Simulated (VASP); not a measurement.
## Re: single point with LDA

The system is Re.

```
Re
1.0
     2.74023    0.00000    0.00000
    -1.37011    2.37311    0.00000
     0.00000    0.00000    4.41444
Re
2
Direct
  0.33333 0.66667 0.25000
  0.66667 0.33333 0.75000
```

* Program: VASP 6.6.1
* Task: single point
* Functional: LDA
* Potentials or basis: VASP PAW LDA potentials, release 64 (Re)
* Cutoff: 520 eV
* k mesh: 17 × 17 × 9
* Occupations: fermi-dirac, width 0.05 eV
* Spin: non-collinear spin, zero start, spin-orbit coupling
* Starting moments: [[0.0, 0.0, 0.0], [0.0, 0.0, 0.0]] μB

| Quantity | Value |
| --- | --- |
| Pressure | 1.5 GPa |
| Net moment | 0.00 μB per cell |
| Valence electrons inside the program's atomic spheres | Re 6.25 |

Stress tensor (GPa, compression positive):
```
1.58 0.00 0.00
0.00 1.58 0.00
0.00 0.00 1.37
```

Moments on the atoms (μB; x, y, z):
```
Re  0.00 0.00 0.00
Re  0.00 0.00 0.00
```

Run time: 110 s on 1 thread of Intel(R) Xeon(R) 6975P-C (Granite Rapids) (shared host), peak memory 0.3 GiB.
